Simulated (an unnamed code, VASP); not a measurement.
## Ge: VASP beside the unnamed code

```xyz
1
Lattice="1.4391 -2.6785 0.0000 1.4391 2.6785 0.0000 0.0000 0.0000 2.7387" Properties=species:S:1:pos:R:3 pbc="T T T"
Ge    1.4391    0.0000    0.0000
```

Change from the starting cell: strain +0.030 along x and y, +0.015 along z, atoms carried along.

Alike in both runs: task single point; functional r2SCAN; k mesh 20 × 20 × 18; occupations gaussian, width 0.15 eV; no spin polarisation.

```csv
,VASP,unnamed code
version,VASP 6.6.1,unnamed code
potentials or method,"VASP PAW PBE potentials, release 64 (Ge_d)","scalar-relativistic, plane waves, PAW"
plane-wave cutoff (eV),520,500
valence electrons in the cell,14,14
```

|  | VASP | unnamed code | unnamed code less VASP |
| --- | --- | --- | --- |
| gap on the k mesh at the Fermi level (eV) | none | none | - |
| pressure (GPa) | -7.0 | -6.9 | +0.17 |
| traceless stress, the component that is largest in VASP (GPa) | 1.05 | 1.06 | +0.004 |

VASP's potentials were made for PBE, not for r2SCAN. A gap of «none» marks a metal or a gap that the smearing closes.

Run times:

|  | VASP | unnamed code |
| --- | --- | --- |
| wall time | not given | 13 s |
| run on | 1 core | 1 thread |
| processor | virtual AMD Turin | Intel Xeon 6975P-C (Granite Rapids) |
| launch command | `mpirun -np 1 vasp_std > vasp.out` | `dft run input.yaml --threads 1 --pin off --max-ram 2560MiB --backend cpu --events-out ev --progress --plain --runs-dir out` |

Each time is that of a single run on a host shared with other jobs, which can slow it. A run may also have computed things that aren't shown. The unnamed code was a development build. These times show the scale of the cost.
